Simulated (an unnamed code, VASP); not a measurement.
# One calculation of LiHf3Si, two programs

```xyz
5
Lattice="4.1746 0.0000 0.0000 0.0000 4.1746 0.0000 0.0000 0.0000 4.2269" Properties=species:S:1:pos:R:3 pbc="T T T"
Li    0.0000    0.0000    0.0000
Hf    2.0873    2.0873    4.1212
Hf    0.0000    2.0873    2.0500
Hf    2.0873    0.0000    2.0500
Si    2.0873    2.0873    2.1768
```

Alike in both runs: task relaxation of cell and atoms; functional PBE; k mesh 4 × 4 × 4; occupations gaussian, width 0.1 eV; no spin polarisation.

```csv
,VASP,unnamed code
version,VASP 6.6.1,unnamed code
potentials or method,"VASP PAW PBE potentials, release 64 (Li_sv, Hf_pv, Si), cutoff 600 eV","scalar-relativistic, plane waves, PAW"
valence electrons in the cell,37,85
```

```csv
,VASP,unnamed code,unnamed code less VASP
"gap on the k mesh at the Fermi level, each at its own relaxed structure (eV)",none,none,-
relaxed volume (Å³/atom),24.26,24.41,+0.158
relaxed length of the cell vector where the two differ most in proportion (Å),5.060,5.083,+0.0229
```

A gap of «none» marks a metal or a gap that the smearing closes. VASP's potentials hold 37 valence electrons a cell and the unnamed code's 85, so a difference there can come from the potentials and not from the codes.

The k mesh is coarse, so the values compare programs but aren't converged. Neither program's run includes spin-orbit coupling. Noted on VASP's run: the cutoff is under 1.25 times that of the potentials, so the pressure is a little rough; the volume moved by over 15 %.

Cost of the runs:

- unnamed code: 128 s of wall time on 1 thread of an Arm Neoverse V2, started by `dft run input.yaml --threads 1 --pin off --max-ram 2560MiB --backend cpu --events-out ev --progress --plain --runs-dir out`.

Each run was timed once on a host shared with other jobs, which can slow it. The unnamed code's time covers its whole relaxation, of 15 steps. The unnamed code was a development build. These times show the scale of the cost.
